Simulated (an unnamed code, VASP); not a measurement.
## SnS2: VASP beside the unnamed code

```
Sn S
1.0
     3.57731    0.00000    0.00000
    -1.78866    3.09804    0.00000
     0.00000    0.00000    5.76852
Sn S
1 2
Direct
  0.00000 0.00000 0.00000
  0.33333 0.66667 0.25000
  0.66667 0.33333 0.75000
```

Alike in both runs: task single point; functional PBEsol; k mesh 6 × 6 × 4; no spin polarisation.

|  | VASP | unnamed code |
| --- | --- | --- |
| version | VASP 6.6.1 | unnamed code |
| potentials or method | VASP PAW PBE potentials, release 64 (Sn_d, S), cutoff 500 eV | plane waves, PAW |
| occupations | gaussian, width 0.01 eV | fixed |
| valence electrons in the cell | 26 | 26 |

|  | VASP | unnamed code | unnamed code less VASP |
| --- | --- | --- | --- |
| pressure (GPa) | 6.1 | 6.1 | +0.07 |
| traceless stress, the component that is largest in VASP (GPa) | -0.28 | -0.30 | -0.022 |

VASP's potentials were made for PBE, not for PBEsol.
